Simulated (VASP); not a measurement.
# MoWSe2S2 (an interface model) in VASP: single point with LDA

Aim: the single point of MoWSe2S2 (an interface model) with LDA.

Program: VASP 6.6.1. These are calculated values, not measurements. Logs are shortened: lines on timing, memory, paths and dates and some standing lists are left out, and cuts for length are marked.

**1. The cell of the first run**

The cell holds layers of an interface, 6 atoms: a = 3.183 Å, b = 3.183 Å, c = 24.400 Å, α = 90.00°, β = 90.00°, γ = 120.00°.

**2. Single point, LDA**

INCAR

```
PREC = Accurate
ENCUT = 400
EDIFF = 1E-6
ISMEAR = 0
SIGMA = 0.04
LREAL = False
LASPH = True
NELM = 120
ALGO = Normal
ISIF = 2
LWAVE = False
LCHARG = False
LDIPOL = True
IDIPOL = 3
DIPOL = 0.5 0.5 0.499
GGA = CA
NBANDS = 35
GGA_COMPAT = False
NELMDL = -8
```

KPOINTS

```
Automatic mesh
0
Gamma
  12 12 1
```

POSCAR

```
MoWSe2S2
1.0
    3.1834688577      0.0000000000      0.0000000000
   -1.5917344288      2.7569649029      0.0000000000
    0.0000000000      0.0000000000     24.4000000000
S Mo Se W
2 1 2 1
Direct
    0.6666666667      0.3333333333      0.3044893620
    0.0000000000      0.0000000000      0.5640433543
    0.3333333333      0.6666666667      0.3667154742
    0.6666666667      0.3333333333      0.4359739809
    0.0000000000      0.0000000000      0.6963503029
    0.3333333333      0.6666666667      0.6266898207
```

Potentials or basis: VASP PAW LDA potentials, release 64 (S, Mo_sv, Se, W_sv).

Run with:

```bash
$ cat potpaw_LDA.64/S/POTCAR potpaw_LDA.64/Mo_sv/POTCAR potpaw_LDA.64/Se/POTCAR potpaw_LDA.64/W_sv/POTCAR > POTCAR
$ mpirun -np 1 vasp_std > vasp.out
```

OUTCAR:

```text
PREC = Accurate
   ENCUT = 400
   EDIFF = 1E-6
   ISMEAR = 0
   LREAL = False
   LASPH = True
   NELM = 120
   ISIF = 2
   GGA = CA
   NELMDL = -8

 ion  position               nearest neighbor table
   1  0.667  0.333  0.304-   3 2.38   3 2.38   3 2.38
   2  0.000  0.000  0.564-   6 2.39   6 2.39   6 2.39
   3  0.333  0.667  0.367-   1 2.38   1 2.38   1 2.38   4 2.50   4 2.50   4 2.50
   4  0.667  0.333  0.436-   3 2.50   3 2.50   3 2.50
   5  0.000  0.000  0.696-   6 2.50   6 2.50   6 2.50
   6  0.333  0.667  0.627-   2 2.39   2 2.39   2 2.39   5 2.50   5 2.50   5 2.50

  LATTYP: Found a hexagonal cell.
 ALAT       =     3.1834688577
 C/A-ratio  =     7.6645951604

  Lattice vectors:

 A1 = (   3.1834688577,   0.0000000000,   0.0000000000)
 A2 = (  -1.5917344288,   2.7569649029,   0.0000000000)
 A3 = (   0.0000000000,   0.0000000000,  24.4000000000)

Analysis of symmetry for initial positions (statically):
=====================================================================
 Subroutine PRICEL returns:
 Original cell was already a primitive cell.

 Routine SETGRP: Setting up the symmetry group for a
 hexagonal supercell.

 Subroutine GETGRP returns: Found  6 space group operations
 (whereof  6 operations were pure point group operations)
 out of a pool of 24 trial point group operations.

The static configuration has the point symmetry C_3v.

Analysis of symmetry for dynamics (positions and initial velocities):
=====================================================================
 Subroutine PRICEL returns:
 Original cell was already a primitive cell.

 Routine SETGRP: Setting up the symmetry group for a
 hexagonal supercell.

 Subroutine GETGRP returns: Found  6 space group operations
 (whereof  6 operations were pure point group operations)
 out of a pool of 24 trial point group operations.

The dynamic configuration has the point symmetry C_3v.

 Subroutine INISYM returns: Found  6 space group operations
 (whereof  6 operations are pure point group operations),
 and found     1 'primitive' translations

----------------------------------------------------------------------------------------

                                     Primitive cell

  volume of cell :     214.1518

  direct lattice vectors                    reciprocal lattice vectors
     3.183468858  0.000000000  0.000000000     0.314122752  0.181358856  0.000000000
    -1.591734429  2.756964903  0.000000000     0.000000000  0.362717711  0.000000000
     0.000000000  0.000000000 24.400000000     0.000000000  0.000000000  0.040983607

  length of vectors
     3.183468858  3.183468858 24.400000000     0.362717711  0.362717711  0.040983607

  position of ions in fractional coordinates (direct lattice)
     0.666666667  0.333333333  0.304489362
     0.000000000  0.000000000  0.564043354
     0.333333333  0.666666667  0.366715474
     0.666666667  0.333333333  0.435973981
     0.000000000  0.000000000  0.696350303
     0.333333333  0.666666667  0.626689821

  ion indices of the primitive-cell ions
   primitive index   ion index
                 1           1
                 2           2
                 3           3
                 4           4
                 5           5
                 6           6

----------------------------------------------------------------------------------------

 KPOINTS: Automatic mesh

Automatic generation of k-mesh.
 Grid dimensions read from file:
 generate k-points for:   12   12    1

 Generating k-lattice:

  Cartesian coordinates                     Fractional coordinates (reciprocal lattice)
     0.026176896  0.015113238  0.000000000     0.083333333  0.000000000  0.000000000
     0.000000000  0.030226476  0.000000000     0.000000000  0.083333333  0.000000000
     0.000000000  0.000000000  0.040983607     0.000000000  0.000000000  1.000000000

  Length of vectors
     0.030226476  0.030226476  0.040983607

  Shift w.r.t. Gamma in fractional coordinates (k-lattice)
     0.000000000  0.000000000  0.000000000

 Subroutine IBZKPT returns following result:
 ===========================================

 Found     19 irreducible k-points:

 Following reciprocal coordinates:
            Coordinates               Weight
  0.000000  0.000000  0.000000      1.000000
  0.083333  0.000000  0.000000      6.000000
  0.166667  0.000000  0.000000      6.000000
  0.250000  0.000000  0.000000      6.000000
  0.333333  0.000000  0.000000      6.000000
  0.416667  0.000000  0.000000      6.000000
[... 11 lines left out ...]
  0.333333  0.250000  0.000000     12.000000
  0.333333  0.333333  0.000000      2.000000
   k-points           NKPTS =     19   k-points in BZ     NKDIM =     19   number of bands    NBANDS=     35
   number of dos      NEDOS =    301   number of ions     NIONS =      6
   total plane-waves  NPLWV =  92160
   dimension x,y,z NGX =    24 NGY =   24 NGZ =  160
   dimension x,y,z NGXF=    48 NGYF=   48 NGZF=  320
   ions per type =               2   1   2   1
   NGX,Y,Z   is equivalent  to a cutoff of  12.53, 12.53, 10.90 a.u.
   NGXF,Y,Z  is equivalent  to a cutoff of  25.07, 25.07, 21.80 a.u.
 SYSTEM =  unknown system
   PREC   = accura    normal or accurate (medium, high low for compatibility)
   ISTART =      0    job   : 0-new  1-cont  2-samecut
   ICHARG =      2    charge: 1-file 2-atom 10-const
   ISPIN  =      1    spin polarized calculation?
   LNONCOLLINEAR =      F non collinear calculations
   LSORBIT =      F    spin-orbit coupling
   LASPH  =      T    aspherical Exc in radial PAW
   ENCUT  =  400.0 eV  29.40 Ry    5.42 a.u.   5.19  5.19 39.79*2*pi/ulx,y,z
   NELM   =    120;   NELMIN=  2; NELMDL= -8     # of ELM steps
   EDIFF  = 0.1E-05   stopping-criterion for ELM
   LREAL  =      F    real-space projection
   EDIFFG = 0.1E-04   stopping-criterion for IOM
   NSW    =      0    number of steps for IOM
   IBRION =     -1    ionic relax: 0-MD 1-quasi-New 2-CG
   NFREE  =      0    steps in history (QN), initial steepest desc. (CG)
   ISIF   =      2    stress and relaxation
   ISYM   =      2    0-nonsym 1-usesym 2-fastsym
   POTIM  = 0.5000    time-step for ionic-motion
   TEBEG  =    0.0;   TEEND  =   0.0 temperature during run
   PSTRESS=    0.0 pullay stress
   NELECT =      52.0000    total number of electrons
   NUPDOWN=      -1.0000    fix difference up-down
   EMIN   =  10.00;   EMAX   =-10.00  energy-range for DOS
   EFERMI =   0.00;   METHOD = LEGACY
   ISMEAR =     0;   SIGMA  =   0.04  broadening in eV -4-tet -1-fermi 0-gaus
   EFERMI_NEDOS =   21; number of points for ismear=-14 and -15
   IALGO  =     38    algorithm
   IMIX   =      4    mixing-type and parameters
     AMIX     =   0.40;   BMIX     =  1.00
     AMIX_MAG =   1.60;   BMIX_MAG =  1.00
  volume/ion in A,a.u.               =      35.69       240.86
  Fermi-wavevector in a.u.,A,eV,Ry     =   1.021336  1.930046 14.192613  1.043128
  Thomas-Fermi vector in A             =   2.154955
   LORBIT       =      0    0 simple, 1 ext, 2 COOP (PROOUT), +10 PAW based schemes
   GGA     = CA    functional components
   LHFCALC =     F    Hartree Fock is set to
   AEXX    =    0.0000 exact exchange contribution
   IVDW    =     0    specifies the selected vdW correction
   LEPSILON=     F    determine dielectric tensor
   LRPA    =     F    only Hartree local field effects (RPA)
 non-spin polarized calculation
 Gauss-broadening in eV      SIGMA  =   0.04
  energy-cutoff  :      400.00
  volume of cell :      214.15
 maximum number of plane-waves:      3914
 NGX is ok and might be reduce to    24
   NGX = 11   NGY = 11   NGZ = 79

 dipolmoment           0.000000      0.000000      0.000014 electrons x Angstroem

 number of electron      52.0000000 magnetization

 dipolmoment           0.000000      0.000000     -0.062505 electrons x Angstroem

 Free energy of the ion-electron system (eV)
  ---------------------------------------------------
  ext. energy  EPLUGINS =         0.00000000
  ---------------------------------------------------
  free energy    TOTEN  =       -48.60774169 eV

  energy without entropy =      -48.60774169  energy(sigma->0) =      -48.60774169

 E-fermi :   1.2679     XC(G=0):  -6.2235

 val. band max:        0.9893137858   @ k =   0.0000   0.0000   0.0000
 cond. band min:       2.1866155337   @ k =   0.1667   0.1667   0.0000
 fundamental gap:      1.1973017479
 Fermi energy:         1.2678577319

 k-point     1 :       0.0000    0.0000    0.0000
  band No.  band energies     occupation
      1     -73.0022      2.00000
      2     -59.5507      2.00000
      3     -37.5655      2.00000
      4     -37.3571      2.00000
      5     -37.3571      2.00000
      6     -33.9520      2.00000
[... 27 lines left out ...]
     34       4.2108      0.00000
     35       5.1161      0.00000

 k-point     2 :       0.0833    0.0000    0.0000
  band No.  band energies     occupation
      1     -73.0010      2.00000
      2     -59.5481      2.00000
      3     -37.5611      2.00000
      4     -37.3806      2.00000
      5     -37.3625      2.00000
      6     -33.9466      2.00000
[... 27 lines left out ...]
     34       4.1389      0.00000
     35       5.3683      0.00000

 k-point     3 :       0.1667    0.0000    0.0000
  band No.  band energies     occupation
      1     -72.9978      2.00000
      2     -59.5409      2.00000
      3     -37.5491      2.00000
      4     -37.4443      2.00000
      5     -37.3774      2.00000
      6     -33.9320      2.00000
[... 27 lines left out ...]
     34       4.4490      0.00000
     35       5.8222      0.00000
[... 533 lines left out ...]
 k-point    18 :       0.3333    0.2500    0.0000
  band No.  band energies     occupation
      1     -72.9831      2.00000
      2     -59.5078      2.00000
      3     -37.6395      2.00000
      4     -37.5368      2.00000
      5     -37.4937      2.00000
      6     -33.9995      2.00000
[... 27 lines left out ...]
     34       5.7032      0.00000
     35       6.4844      0.00000

 k-point    19 :       0.3333    0.3333    0.0000
  band No.  band energies     occupation
      1     -72.9825      2.00000
      2     -59.5065      2.00000
      3     -37.6126      2.00000
      4     -37.5779      2.00000
      5     -37.4915      2.00000
      6     -33.9710      2.00000
[... 27 lines left out ...]
     34       6.0058      0.00000
     35       6.4045      0.00000

------------------------ aborting loop because EDIFF is reached ----------------------------------------

 vacuum level on the upper side and lower side of the slab       (xc-potential included)        -0.789         0.456

  FORCE on cell =-STRESS in cart. coord.  units (eV):
  Direction    XX          YY          ZZ          XY          YZ          ZX
  --------------------------------------------------------------------------------------
  -------------------------------------------------------------------------------------
  Total        0.4445485      0.4445485      0.3182485      0.0000000      0.0000000     -0.0000000
  in kB        3.3258917      3.3258917      2.3809772      0.0000000      0.0000000     -0.0000000
  external PRESSURE =       3.0109202 kB  Pullay stress =       0.0000000 kB

 VOLUME and BASIS-vectors are now :
 -----------------------------------------------------------------------------
  energy-cutoff  :      400.00
  volume of cell :      214.15
      direct lattice vectors                 reciprocal lattice vectors
     3.183468858  0.000000000  0.000000000     0.314122752  0.181358856  0.000000000
    -1.591734429  2.756964903  0.000000000     0.000000000  0.362717711  0.000000000
     0.000000000  0.000000000 24.400000000     0.000000000  0.000000000  0.040983607

 POSITION                                       TOTAL-FORCE (eV/Angst)
 -----------------------------------------------------------------------------------
      1.59173      0.91899      7.42954        -0.000000      0.000000     -0.021306
      0.00000      0.00000     13.76266         0.000000     -0.000000     -0.046527
     -0.00000      1.83798      8.94786        -0.000000      0.000000     -0.061776
      1.59173      0.91899     10.63777        -0.000000     -0.000000      0.080257
      0.00000      0.00000     16.99095         0.000000     -0.000000      0.106221
     -0.00000      1.83798     15.29123         0.000000      0.000000     -0.056870
 -----------------------------------------------------------------------------------
    total drift:                                0.000000      0.000000     -0.000760

  FREE ENERGIE OF THE ION-ELECTRON SYSTEM (eV)
  ---------------------------------------------------
  free  energy   TOTEN  =       -48.6077416901 eV

  energy  without entropy=      -48.6077416901  energy(sigma->0) =      -48.60774169

 vacuum level on the upper side and lower side of the slab         5.651         6.927
```

Run time: 3.7 min. Hardware: 1 thread of Intel Xeon 8481C, shared host; peak memory 0.3 GiB.

What came out:

```
Free energy            : -48.6077 eV
Largest force          : 0.106 eV/Å
Band gap on the k mesh : 1.20 eV (least direct gap 1.50 eV)
```

Forces in eV/Å, atoms in the order of the input:
```
S    0.000  0.000 -0.021
S    0.000  0.000 -0.047
Mo   0.000  0.000 -0.062
Se   0.000  0.000  0.080
Se   0.000  0.000  0.106
W    0.000  0.000 -0.057
```

Caveat: spin-orbit coupling is left out, which moves the levels of the heavy elements.
